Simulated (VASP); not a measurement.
Here is a VASP 6.6.1 calculation.

INCAR

```
  PREC = Accurate
  ENCUT = 520
  EDIFF = 1E-6
  ISMEAR = 0
  SIGMA = 0.2
  LREAL = False
  LASPH = True
  NELM = 100
  ALGO = Fast
  ISIF = 2
  LWAVE = False
  LCHARG = False
  GGA = PE
  NBANDS = 38
```

File KPOINTS:

```
regular mesh
0
Gamma
  4 4 4
```

Contents of POSCAR:

```
Cs2Au
1.0
   -5.2707693978     -0.0023457674      0.0043210763
    0.0074816571     -0.1040968224     -8.9579343094
   -0.0061337267     -9.0836995684     -0.1098711421
Cs Au
4 2
Direct
    0.9999102530      0.7757118456      0.6708175885
    0.4985094201      0.7746639891      0.1713989288
    0.5004327568      0.2247323329      0.8284253469
    1.0010469661      0.2248715091      0.3293677199
   -0.0008261714      0.9995857367      1.0001710903
    0.5009267754      1.0004345866      0.4998193256
```

Potentials or basis: VASP PAW PBE potentials, release 64 (Cs_sv, Au).

The run is started by

```sh
$ cat potpaw_PBE.64/Cs_sv/POTCAR potpaw_PBE.64/Au/POTCAR > POTCAR
$ mpirun -np 1 vasp_std > vasp.out
```

**Question.** Predict the largest force.

**Answer.** 0.007 eV/Å.

**Question.** Estimate the band gap on the k mesh.

**Answer.** Zero (bands 29 and 30 overlap by 0.75 eV).

**Question.** Estimate the pressure.

**Answer.** 0.0 GPa.

Forces on the atoms (eV/Å):
```
Cs   0.000 -0.002  0.000
Cs   0.000  0.002 -0.005
Cs   0.000 -0.006  0.003
Cs  -0.001  0.007  0.001
Au  -0.002  0.000 -0.003
Au   0.003  0.000  0.003
```

Caveat: spin-orbit coupling is left out, which moves the levels of the heavy elements.

Run time: the PBE single point behind this (6 atoms in its input) needed 16 min of wall time on one MPI rank of Intel Xeon Platinum 8488C (Sapphire Rapids). The host was shared, so the time is rough.
